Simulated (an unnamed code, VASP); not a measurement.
# Os in VASP and in the unnamed code

```
Os
1.0
     2.71656    0.00000    0.00000
    -1.35828    2.35261    0.00000
     0.00000    0.00000    8.79322
Os
4
Direct
  0.00000 0.00000 0.00000
  0.00000 0.00000 0.50000
  0.33333 0.66667 0.75000
  0.66667 0.33333 0.25000
```

Alike in both runs: functional r2SCAN; k mesh 9 × 9 × 2; occupations gaussian, width 0.1 eV; no spin polarisation.

The unnamed code relaxed the structure, and its values are those at the end. VASP's run is a single point on that final structure, the one shown.

|  | VASP | unnamed code |
| --- | --- | --- |
| version | VASP 6.6.1 | unnamed code |
| potentials or method | VASP PAW PBE potentials, release 64 (Os) | scalar-relativistic, plane waves, PAW |
| plane-wave cutoff (eV) | 520 | 500 |
| valence electrons in the cell | 32 | 64 |

VASP gave:

| Item | Value |
| --- | --- |
| gap on the k mesh at the Fermi level (eV) | none |
| pressure (GPa) | 0.9 |

Q: Which values does the unnamed code return?

A: gap on the k mesh at the Fermi level (eV): none; pressure (GPa): 0.0.

VASP's potentials were made for PBE, not for r2SCAN. A gap of «none» marks a metal or a gap that the smearing closes. With one functional, cell and mesh, what is left measures potentials, basis and numerics. VASP's potentials hold 32 valence electrons a cell and the unnamed code's 64, so a difference there can come from the potentials and not from the codes.

Neither program's run includes spin-orbit coupling.
